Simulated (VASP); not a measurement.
# H6CSO in VASP: a series of runs

H6CSO is run at these levels: LDA; tasks: single point, relaxation of the atoms.

All numbers are computed with VASP 6.6.1; they aren't measurements. Logs are shortened: lines on timing, memory, paths and dates and some standing lists are left out, and cuts for length are marked.

**1. The cell of the first run**

The cell holds an amorphous packing of atoms, 36 atoms: a = 7.407 Å, b = 7.407 Å, c = 7.407 Å, α = 90.00°, β = 90.00°, γ = 90.00°.

**2. Single point, LDA**

INCAR reads:

```
PREC     = Accurate       # precision mode
ENCUT    = 520            # plane-wave cutoff, eV
EDIFF    = 1E-6           # SCF threshold, eV
ISMEAR   = -1             # smearing method
SIGMA    = 0.05           # smearing width, eV
LREAL    = Auto         
LASPH    = True           # aspherical terms in the spheres
NELM     = 80             # most SCF steps
ALGO     = Normal         # electronic algorithm
ISIF     = 2              # what is computed and relaxed
LWAVE    = False          # write WAVECAR
LCHARG   = False          # write CHGCAR
GGA      = CA             # functional
NBANDS   = 68             # bands
```

KPOINTS reads:

```
Automatic mesh
0
Gamma
  1 1 1
```

POSCAR reads:

```
H6CSO
1.0
    7.4071520000      0.0000000000      0.0000000000
    0.0000000000      7.4071520000      0.0000000000
    0.0000000000      0.0000000000      7.4071520000
S H C O
4 24 4 4
Direct
    0.5645489656      0.2389582393      0.7085719316
    1.0666177770      0.3163564080      0.9733160599
    0.5233320445      0.8260124809      0.4277487488
    0.7823654760      0.6796269335      0.8615592066
    0.6063869082      0.3472454730      0.5610388446
    0.5647379722      0.0788562190      0.6058873910
    1.1063901483      0.3264007543      0.7664214262
    0.9400239120      0.1900865542      0.9595455851
    0.4847612146      0.8811753829      0.2586824194
    0.6097890255      0.6588632176      0.3856677978
    0.8819854109      0.5373320272      0.9135629997
    0.8035477063      0.7580646381      1.0334606337
    0.0568099588      0.5625508968      0.4887573524
    0.2921365729      0.2944586529      0.6354939118
    0.2840092926      0.5857716974      0.6109500656
    0.2471530218      0.4800495521      0.3791200721
    0.1559303765      0.7462652312      0.8856980389
    0.5170273271      0.6438101986      0.9271714689
    0.2806341763      0.8825119290      1.0328531128
    0.3263467524      0.8707665240      0.7902902492
    0.8662168672      0.9892331088      0.4046629528
    1.0443015075      0.7765737763      0.1562543877
    1.1002744375      0.9164791002      0.4416137268
    1.0373352673      1.0754740823      0.2600324659
    0.4850717253      0.4222405589      0.1721039341
    0.8267550065      0.4562617319      0.3028019406
    0.6858236472      0.3137778191      0.0906151244
    0.5501439690      0.2032360076      0.2695232932
    0.1926921440      0.5024333239      0.5194439104
    0.2927035924      0.7886296920      0.9199217189
    0.9933642512      0.9572235051      0.3420747947
    0.6022827667      0.3374711360      0.2122273176
    0.1703623741      0.3276562976      0.5996501759
    0.3804026163      0.6275421377      0.9434935317
    0.9439120461      0.8084483753      0.2348000959
    0.7041842803      0.4325549145      0.3393882021
```

Potentials or basis: VASP PAW LDA potentials, release 64 (S, H, C, O).

Run with:

```sh
> cat potpaw_LDA.64/S/POTCAR potpaw_LDA.64/H/POTCAR potpaw_LDA.64/C/POTCAR potpaw_LDA.64/O/POTCAR > POTCAR
> mpirun -np 1 vasp_gam > vasp.out
```

OUTCAR:

```text
PREC = Accurate
   ENCUT = 520
   EDIFF = 1E-6
   ISMEAR = -1
   LREAL = Auto
   LASPH = True
   NELM = 80
   ISIF = 2
   GGA = CA

 ion  position               nearest neighbor table
   1  0.565  0.239  0.709-   5 1.39   6 1.41
   2  0.067  0.316  0.973-   8 1.33   7 1.56
   3  0.523  0.826  0.428-   9 1.35  10 1.43
   4  0.782  0.680  0.862-  11 1.34  12 1.41
   5  0.606  0.347  0.561-   1 1.39
   6  0.565  0.079  0.606-   1 1.41
   7  0.106  0.326  0.766-  33 1.32   2 1.56
   8  0.940  0.190  0.960-   2 1.33
   9  0.485  0.881  0.259-   3 1.35
  10  0.610  0.659  0.386-   3 1.43
  11  0.882  0.537  0.914-   4 1.34
  12  0.804  0.758  0.033-   4 1.41
  13  0.057  0.563  0.489-  29 1.12
[... 13 lines left out ...]
  27  0.686  0.314  0.091-  32 1.11
  28  0.550  0.203  0.270-  32 1.15
  29  0.193  0.502  0.519-  13 1.12  16 1.13  15 1.14  33 1.43
  30  0.293  0.789  0.920-  17 1.09  19 1.09  20 1.16  34 1.37
  31  0.993  0.957  0.342-  21 1.08  24 1.11  23 1.12  35 1.41
  32  0.602  0.337  0.212-  27 1.11  25 1.11  28 1.15  36 1.40
  33  0.170  0.328  0.600-  14 0.97   7 1.32  29 1.43
  34  0.380  0.628  0.943-  18 1.03  30 1.37
  35  0.944  0.808  0.235-  22 0.97  31 1.41
  36  0.704  0.433  0.339-  26 0.96  32 1.40

  LATTYP: Found a simple cubic cell.
 ALAT       =     7.4071520000

  Lattice vectors:

 A1 = (   7.4071520000,   0.0000000000,   0.0000000000)
 A2 = (   0.0000000000,   7.4071520000,   0.0000000000)
 A3 = (   0.0000000000,   0.0000000000,   7.4071520000)

Analysis of symmetry for initial positions (statically):
=====================================================================
 Subroutine PRICEL returns:
 Original cell was already a primitive cell.

 Routine SETGRP: Setting up the symmetry group for a
 simple cubic supercell.

 Subroutine GETGRP returns: Found  1 space group operations
 (whereof  1 operations were pure point group operations)
 out of a pool of 48 trial point group operations.

The static configuration has the point symmetry C_1 .

Analysis of symmetry for dynamics (positions and initial velocities):
=====================================================================
 Subroutine PRICEL returns:
 Original cell was already a primitive cell.

 Routine SETGRP: Setting up the symmetry group for a
 simple cubic supercell.

 Subroutine GETGRP returns: Found  1 space group operations
 (whereof  1 operations were pure point group operations)
 out of a pool of 48 trial point group operations.

The dynamic configuration has the point symmetry C_1 .

 Subroutine INISYM returns: Found  1 space group operations
 (whereof  1 operations are pure point group operations),
 and found     1 'primitive' translations

----------------------------------------------------------------------------------------

                                     Primitive cell

  volume of cell :     406.4001

  direct lattice vectors                    reciprocal lattice vectors
     7.407152000  0.000000000  0.000000000     0.135004655  0.000000000  0.000000000
     0.000000000  7.407152000  0.000000000     0.000000000  0.135004655  0.000000000
     0.000000000  0.000000000  7.407152000     0.000000000  0.000000000  0.135004655

  length of vectors
     7.407152000  7.407152000  7.407152000     0.135004655  0.135004655  0.135004655

  position of ions in fractional coordinates (direct lattice)
     0.564548966  0.238958239  0.708571932
     0.066617777  0.316356408  0.973316060
     0.523332045  0.826012481  0.427748749
     0.782365476  0.679626934  0.861559207
     0.606386908  0.347245473  0.561038845
     0.564737972  0.078856219  0.605887391
[... 28 lines left out ...]
     0.943912046  0.808448375  0.234800096
     0.704184280  0.432554915  0.339388202

  ion indices of the primitive-cell ions
   primitive index   ion index
                 1           1
                 2           2
                 3           3
                 4           4
                 5           5
                 6           6
[... 28 lines left out ...]
                35          35
                36          36

----------------------------------------------------------------------------------------

 KPOINTS: Automatic mesh

Automatic generation of k-mesh.
 Grid dimensions read from file:
 generate k-points for:    1    1    1

 Generating k-lattice:

  Cartesian coordinates                     Fractional coordinates (reciprocal lattice)
     0.135004655  0.000000000  0.000000000     1.000000000  0.000000000  0.000000000
     0.000000000  0.135004655  0.000000000     0.000000000  1.000000000  0.000000000
     0.000000000  0.000000000  0.135004655     0.000000000  0.000000000  1.000000000

  Length of vectors
     0.135004655  0.135004655  0.135004655

  Shift w.r.t. Gamma in fractional coordinates (k-lattice)
     0.000000000  0.000000000  0.000000000

 Subroutine IBZKPT returns following result:
 ===========================================

 Found      1 irreducible k-points:

 Following reciprocal coordinates:
            Coordinates               Weight
  0.000000  0.000000  0.000000      1.000000
   k-points           NKPTS =      1   k-points in BZ     NKDIM =      1   number of bands    NBANDS=     68
   number of dos      NEDOS =    301   number of ions     NIONS =     36
   total plane-waves  NPLWV = 175616
   dimension x,y,z NGX =    56 NGY =   56 NGZ =   56
   dimension x,y,z NGXF=   112 NGYF=  112 NGZF=  112
   ions per type =               4  24   4   4
   NGX,Y,Z   is equivalent  to a cutoff of  12.57, 12.57, 12.57 a.u.
   NGXF,Y,Z  is equivalent  to a cutoff of  25.14, 25.14, 25.14 a.u.
 SYSTEM =  unknown system
   PREC   = accura    normal or accurate (medium, high low for compatibility)
   ISTART =      0    job   : 0-new  1-cont  2-samecut
   ICHARG =      2    charge: 1-file 2-atom 10-const
   ISPIN  =      1    spin polarized calculation?
   LNONCOLLINEAR =      F non collinear calculations
   LSORBIT =      F    spin-orbit coupling
   LASPH  =      T    aspherical Exc in radial PAW
   ENCUT  =  520.0 eV  38.22 Ry    6.18 a.u.  13.77 13.77 13.77*2*pi/ulx,y,z
   NELM   =     80;   NELMIN=  2; NELMDL= -5     # of ELM steps
   EDIFF  = 0.1E-05   stopping-criterion for ELM
   LREAL  =      T    real-space projection
   EDIFFG = 0.1E-04   stopping-criterion for IOM
   NSW    =      0    number of steps for IOM
   IBRION =     -1    ionic relax: 0-MD 1-quasi-New 2-CG
   NFREE  =      0    steps in history (QN), initial steepest desc. (CG)
   ISIF   =      2    stress and relaxation
   ISYM   =      2    0-nonsym 1-usesym 2-fastsym
   POTIM  = 0.5000    time-step for ionic-motion
   TEBEG  =    0.0;   TEEND  =   0.0 temperature during run
   PSTRESS=    0.0 pullay stress
   NELECT =      88.0000    total number of electrons
   NUPDOWN=      -1.0000    fix difference up-down
   EMIN   =  10.00;   EMAX   =-10.00  energy-range for DOS
   EFERMI =   0.00;   METHOD = LEGACY
   ISMEAR =    -1;   SIGMA  =   0.05  broadening in eV -4-tet -1-fermi 0-gaus
   EFERMI_NEDOS =   21; number of points for ismear=-14 and -15
   IALGO  =     38    algorithm
   IMIX   =      4    mixing-type and parameters
     AMIX     =   0.40;   BMIX     =  1.00
     AMIX_MAG =   1.60;   BMIX_MAG =  1.00
  volume/ion in A,a.u.               =      11.29        76.18
  Fermi-wavevector in a.u.,A,eV,Ry     =   0.983070  1.857733 13.149034  0.966427
  Thomas-Fermi vector in A             =   2.114200
   LORBIT       =      0    0 simple, 1 ext, 2 COOP (PROOUT), +10 PAW based schemes
   GGA     = CA    functional components
   LHFCALC =     F    Hartree Fock is set to
   AEXX    =    0.0000 exact exchange contribution
   IVDW    =     0    specifies the selected vdW correction
   LEPSILON=     F    determine dielectric tensor
   LRPA    =     F    only Hartree local field effects (RPA)
 non-spin polarized calculation
  energy-cutoff  :      520.00
  volume of cell :      406.40
 maximum number of plane-waves:      5510
 NGX is ok and might be reduce to    54
   NGX = 27   NGY = 27   NGZ = 27

 number of electron      88.0000000 magnetization

 Free energy of the ion-electron system (eV)
  ---------------------------------------------------
  ext. energy  EPLUGINS =         0.00000000
  ---------------------------------------------------
  free energy    TOTEN  =      -176.00104929 eV

  energy without entropy =     -176.00104929  energy(sigma->0) =     -176.00104929

 E-fermi :  -0.3657     XC(G=0):  -7.6641

 val. band max:       -1.5923004321   @ k =   0.0000   0.0000   0.0000
 cond. band min:       2.3276389151   @ k =   0.0000   0.0000   0.0000
 fundamental gap:      3.9199393472
 Fermi energy:        -0.3656721020

 k-point     1 :       0.0000    0.0000    0.0000
  band No.  band energies     occupation
      1     -22.5409      2.00000
      2     -22.3295      2.00000
      3     -21.8259      2.00000
      4     -21.2287      2.00000
      5     -14.3065      2.00000
      6     -14.1538      2.00000
[... 48 lines left out ...]
     55       5.0840      0.00000
     56       5.4215      0.00000
 [bands above 56 left out]

------------------------ aborting loop because EDIFF is reached ----------------------------------------

  FORCE on cell =-STRESS in cart. coord.  units (eV):
  Direction    XX          YY          ZZ          XY          YZ          ZX
  --------------------------------------------------------------------------------------
  -------------------------------------------------------------------------------------
  Total        2.1062047     -3.6569909     -3.5545390     -1.3017645      1.3374142     -0.4630869
  in kB        8.3034275    -14.4171924    -14.0132896     -5.1320307      5.2725746     -1.8256577
  external PRESSURE =      -6.7090182 kB  Pullay stress =       0.0000000 kB

 VOLUME and BASIS-vectors are now :
 -----------------------------------------------------------------------------
  energy-cutoff  :      520.00
  volume of cell :      406.40
      direct lattice vectors                 reciprocal lattice vectors
     7.407152000  0.000000000  0.000000000     0.135004655  0.000000000  0.000000000
     0.000000000  7.407152000  0.000000000     0.000000000  0.135004655  0.000000000
     0.000000000  0.000000000  7.407152000     0.000000000  0.000000000  0.135004655

 POSITION                                       TOTAL-FORCE (eV/Angst)
 -----------------------------------------------------------------------------------
      4.18170      1.77000      5.24850        -0.132703     -0.332469     -0.539172
      0.49345      2.34330      7.20950         0.637998      0.500695      0.048512
      3.87640      6.11840      3.16840         0.200775     -0.579471      0.275235
      5.79510      5.03410      6.38170        -0.657971      1.387371      0.263268
      4.49160      2.57210      4.15570         0.273253     -0.291172      0.218123
      4.18310      0.58410      4.48790         0.103356      0.651789      0.313530
[... 28 lines left out ...]
      6.99170      5.98830      1.73920         0.016339     -0.634003     -0.487169
      5.21600      3.20400      2.51390        -0.750880      0.424443      1.332274
 -----------------------------------------------------------------------------------
    total drift:                               -0.004602      0.018912     -0.001344

  FREE ENERGIE OF THE ION-ELECTRON SYSTEM (eV)
  ---------------------------------------------------
  free  energy   TOTEN  =      -176.0010492901 eV

  energy  without entropy=     -176.0010492901  energy(sigma->0) =     -176.00104929
```

Run time: 25 s. Hardware: 1 thread of Intel Xeon 6975P-C (Granite Rapids), shared host; peak memory 0.32 GiB.

What came out:

| Property | Result |
| --- | --- |
| Free energy | -176.0010 eV |
| Pressure | -0.7 GPa |
| Largest force | 2.226 eV/Å |
| Band gap on the k mesh | 3.92 eV |

Forces on the atoms (eV/Å):
```
S   -0.133 -0.332 -0.539
S    0.638  0.501  0.049
S    0.201 -0.579  0.275
S   -0.658  1.387  0.263
H    0.273 -0.291  0.218
H    0.103  0.652  0.314
H   -0.223  0.036  0.450
H   -0.545 -0.444 -0.170
H    0.105 -0.208 -0.246
H   -0.243  0.629 -0.155
H    0.566 -1.094  0.266
H   -0.006 -0.112 -0.535
H    0.475 -0.022  0.717
H    1.625 -0.864  0.395
H   -0.755 -0.219 -0.881
H    0.304  0.185  0.582
H   -1.168  0.043 -0.010
H   -0.432 -0.280  0.051
H    0.415  0.378  0.708
H    0.251 -0.620  1.137
H   -0.411  0.545  0.864
H    0.342 -0.167 -0.286
H   -0.396  0.352 -0.211
H    0.115 -0.166  0.102
H    0.042 -0.233 -0.061
H    0.737  0.012 -0.434
H   -0.214 -0.152 -0.004
H    0.492  0.882 -0.296
C   -0.112  0.022 -0.439
C   -0.775  0.406 -2.046
C    0.479 -0.024 -0.022
C   -0.539 -0.676 -0.594
O   -1.354  0.699 -0.415
O    1.534 -0.035  0.108
O    0.016 -0.634 -0.487
O   -0.751  0.424  1.332
```

Caveat: the k points lie up to 0.85 Å⁻¹ apart.

**3. Single point, LDA**

INCAR reads:

```
PREC = Accurate
ENCUT = 520
EDIFF = 1E-6
ISMEAR = -1
SIGMA = 0.05
LREAL = Auto
LASPH = T
NELM = 60
ALGO = Normal
ISIF = 2
LWAVE = F
LCHARG = F
GGA = CA
NBANDS = 68
```

KPOINTS reads:

```
regular mesh
0
Gamma
  1 1 1
```

POSCAR reads:

```
H6CSO
1.0
    7.4071520000      0.0000000000      0.0000000000
    0.0000000000      7.4071520000      0.0000000000
    0.0000000000      0.0000000000      7.4071520000
S H C O
4 24 4 4
Direct
    0.5739587901      0.2337200587      0.6994591174
    1.0679138217      0.3340420178      1.0095918107
    0.5344294271      0.8435630861      0.4512260583
    0.7793143708      0.6743212506      0.8707125222
    0.6287841805      0.3153573735      0.5366435035
    0.5943579935      0.0640867097      0.6565681385
    1.1337960933      0.3207980611      0.8028591826
    0.9282515061      0.2264838092      0.9806063113
    0.4504835327      0.8467356954      0.2942426455
    0.6165662592      0.6869846872      0.3991952643
    0.8949323573      0.5356714700      0.9199487198
    0.8083403716      0.7683384923      1.0223092492
    0.0375312941      0.5321208475      0.5487669215
    0.2885049477      0.2439129101      0.6270966223
    0.2580478975      0.5782789391      0.6146491931
    0.2123623223      0.4719222719      0.3959416521
    0.1213961857      0.7524214435      0.8897481785
    0.5080495175      0.6741052431      0.9322071425
    0.2795271381      0.9092698516      0.9930402400
    0.3031799536      0.8563885283      0.7798408889
    0.8773817521      1.0061626925      0.3706012783
    1.0691963659      0.7323597518      0.1797586981
    1.1096032591      0.9058002320      0.4385221202
    1.0825348258      1.0288029731      0.2361096411
    0.5029733425      0.3892454212      0.1333440977
    0.8059642896      0.4638624940      0.2889504630
    0.6870926910      0.2458839781      0.1241907821
    0.5349559453      0.2030200001      0.2869928955
    0.1772341110      0.4794420312      0.5413956673
    0.2684837573      0.7951639173      0.9053412162
    1.0106853484      0.9407259362      0.3289793432
    0.5926299339      0.3146823502      0.2151839195
    0.1673922717      0.3126707809      0.6303097331
    0.3775540181      0.6448632349      0.9529303570
    0.9617596615      0.7766412786      0.2350971061
    0.6869171849      0.4340264652      0.3372416281
```

Potentials or basis: VASP PAW LDA potentials, release 64 (S, H, C, O).

Run with:

```sh
> cat potpaw_LDA.64/S/POTCAR potpaw_LDA.64/H/POTCAR potpaw_LDA.64/C/POTCAR potpaw_LDA.64/O/POTCAR > POTCAR
> mpirun -np 1 vasp_gam > vasp.out
```

Wall time 25 s (1 thread of Intel Xeon 6975P-C (Granite Rapids), shared host); peak memory 0.32 GiB.

The run converged. Its results:

* Free energy: -175.8883 eV
* Pressure: 0.4 GPa
* Largest force: 2.056 eV/Å
* Band gap on the k mesh: 4.00 eV

Forces in eV/Å, atoms in the order of the input:
```
S   -0.400  1.793  0.559
S    1.096  0.490 -0.279
S    0.336 -0.300  0.502
S   -0.672  0.372 -1.102
H    0.214 -0.286  0.299
H    0.344 -1.176 -0.662
H   -0.425  0.203  0.350
H   -0.682 -0.495 -0.198
H   -0.552  0.133 -0.841
H    0.123 -0.308  0.044
H    0.205 -0.384  0.320
H    0.389  0.228  0.677
H   -0.010  0.112 -0.178
H   -0.330  0.756  0.143
H    0.652  0.164  0.084
H    0.177 -0.389  0.138
H    0.657  0.045  0.272
H    0.205 -0.318 -0.091
H   -0.082  0.842  1.422
H    0.474  0.162 -1.642
H    1.253 -0.509  0.065
H    1.064 -0.640 -0.753
H   -0.747  0.312  0.084
H    0.127  0.624 -0.418
H   -1.352  0.789 -0.767
H    0.332  0.074 -0.158
H    0.411  0.181 -0.222
H   -0.824 -0.439  0.836
C   -1.168  0.663 -0.008
C   -0.693 -1.686  0.165
C   -0.695 -0.740  0.094
C    2.048  0.119  0.142
O    0.980 -1.375  0.122
O   -0.741  0.710 -0.086
O   -0.991  0.871  0.997
O   -0.722 -0.599  0.092
```

Stress tensor (GPa, compression positive):
```
-0.13  0.12 -0.08
 0.12  0.36  0.25
-0.08  0.25  1.08
```

Levels at points of the mesh, in eV from the valence-band top:
| k point | band 41 | band 42 | band 43 | band 44 | band 45 | band 46 | band 47 | band 48 |
| --- | --- | --- | --- | --- | --- | --- | --- | --- |
| (0.00, 0.00, 0.00) | -0.60 | -0.55 | -0.37 | 0.00 | 4.00 | 4.55 | 5.05 | 5.36 |

Caveat: the k points lie up to 0.85 Å⁻¹ apart.

(Continued in part 2 of 2.)
